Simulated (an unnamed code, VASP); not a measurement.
## Cs4I: VASP beside the unnamed code

```
CELL_PARAMETERS angstrom
6.63036 0.00000 0.00000
0.00000 6.63036 0.00000
0.00000 0.00000 6.63036
ATOMIC_POSITIONS crystal
Cs 0.50000 0.50000 0.50000
Cs 0.50000 0.00000 0.00000
Cs 0.00000 0.50000 0.00000
Cs 0.00000 0.00000 0.50000
I 0.00000 0.00000 0.00000
```

Alike in both runs: task single point; functional PBE; k mesh 4 × 4 × 4; occupations gaussian, width 0.1 eV; no spin polarisation.

|  | VASP | unnamed code |
| --- | --- | --- |
| version | VASP 6.6.1 | unnamed code |
| potentials or method | VASP PAW PBE potentials, release 64 (Cs_sv, I) | scalar-relativistic, plane waves, PAW |
| plane-wave cutoff (eV) | 520 | 420 |
| valence electrons in the cell | 43 | 53 |

```csv
,VASP,unnamed code,unnamed code less VASP
gap on the k mesh at the Fermi level (eV),none,none,-
pressure (GPa),5.3,5.3,-0.05
```

A gap of «none» marks a metal or a gap that the smearing closes. VASP's potentials hold 43 valence electrons a cell and the unnamed code's 53, so a difference there can come from the potentials and not from the codes.

Spin-orbit coupling is off throughout.

Time and hardware:

|  | VASP | unnamed code |
| --- | --- | --- |
| wall time | not given | 15 s |
| run on | 1 core | 1 thread |
| processor | virtual AMD Turin | Intel Xeon Platinum 8259CL (Skylake/Cascade Lake) |
| launch command | `mpirun -np 1 vasp_std > vasp.out` | `dft run input.yaml --threads 1 --pin off --max-ram 2048MiB --backend cpu --events-out ev --progress --plain --runs-dir out` |

Each run was timed once on a host shared with other jobs, which can slow it. A time includes anything else that the run computed. The unnamed code was a development build. These times show the scale of the cost.
